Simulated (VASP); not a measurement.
## B3F: single point with PBE

B3F:

```
B F
1.0
     0.00000   -2.46722   -2.46722
    -2.46722    0.00000   -2.46722
     2.46722    2.46722   -4.93444
B F
6 2
Direct
  0.25000 0.25000 0.25000
  0.75000 0.75000 0.75000
  0.62500 0.62500 0.12500
  0.12500 0.12500 0.62500
  0.87500 0.87500 0.37500
  0.37500 0.37500 0.87500
  0.50000 0.50000 0.50000
  0.00000 0.00000 0.00000
```

```
Program                : VASP 6.6.1
Task                   : single point
Functional             : PBE
Potentials or basis    : VASP PAW PBE potentials, release 64 (B, F)
Cutoff                 : 600 eV
k mesh                 : 12 × 12 × 12
Occupations            : gaussian, width 0.1 eV
Spin                   : no spin polarisation
Dipole correction      : no
Further INCAR settings : ALGO = Normal; EDIFF = 1e-06; NBANDS = 26
```

```
Pressure               : -0.2 GPa
Band gap on the k mesh : zero (bands 16 and 17 overlap by 0.78 eV)
```

Levels at points of the mesh, in eV from the Fermi level:
```csv
k point,band 12,band 13,band 14,band 15,band 16,band 17,band 18,band 19,band 20,band 21
"(0.00, 0.00, 0.00)",-1.47,-1.47,0.01,0.01,0.01,1.43,1.43,1.43,1.99,2.41
"(0.50, 0.00, 0.00)",-2.31,-1.17,-1.17,-0.41,-0.41,0.65,0.65,5.08,5.08,5.30
"(0.50, 0.50, 0.00)",-1.80,-1.47,-1.47,-0.64,0.19,0.19,1.99,4.04,4.04,5.40
"(0.00, 0.00, 0.50)",-1.79,-0.69,-0.69,-0.69,-0.69,1.72,1.72,2.52,2.52,2.52
```

It took 8.8 min on 1 thread of Intel Xeon 8259CL (shared host), peak memory 0.38 GiB.
